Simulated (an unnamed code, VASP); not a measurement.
# B6Pb: VASP beside the unnamed code

```
B Pb
1.0
     4.22181    0.00000    0.00000
     0.00000    4.22181    0.00000
     0.00000    0.00000    4.22181
B Pb
6 1
Direct
  0.19754 0.50303 0.50119
  0.49370 0.50311 0.79643
  0.49378 0.50299 0.20472
  0.49366 0.20776 0.50110
  0.49374 0.79946 0.50123
  0.78922 0.50311 0.50111
  0.00184 0.98987 0.01521
```

Alike in both runs: functional LDA; k mesh 4 × 4 × 4; occupations fermi-dirac, width 0.05 eV; no spin polarisation.

The unnamed code relaxed the structure, and its values are those at the end. VASP's run is a single point on that final structure, the one shown.

```csv
,VASP,unnamed code
version,VASP 6.6.1,unnamed code
potentials or method,"VASP PAW LDA potentials, release 64 (B, Pb_d), cutoff 500 eV","plane waves, PAW"
valence electrons in the cell,32,32
```

The unnamed code gave:

| Property | Result |
| --- | --- |
| rms of the force components (eV/Å) | 0.001 |

**Question.** Which values does VASP return?

**Answer.** rms of the force components (eV/Å): 0.011.

LDA's correlation is that of Perdew and Zunger in VASP and of Perdew and Wang (1992) in the unnamed code.

Spin-orbit coupling is off throughout.
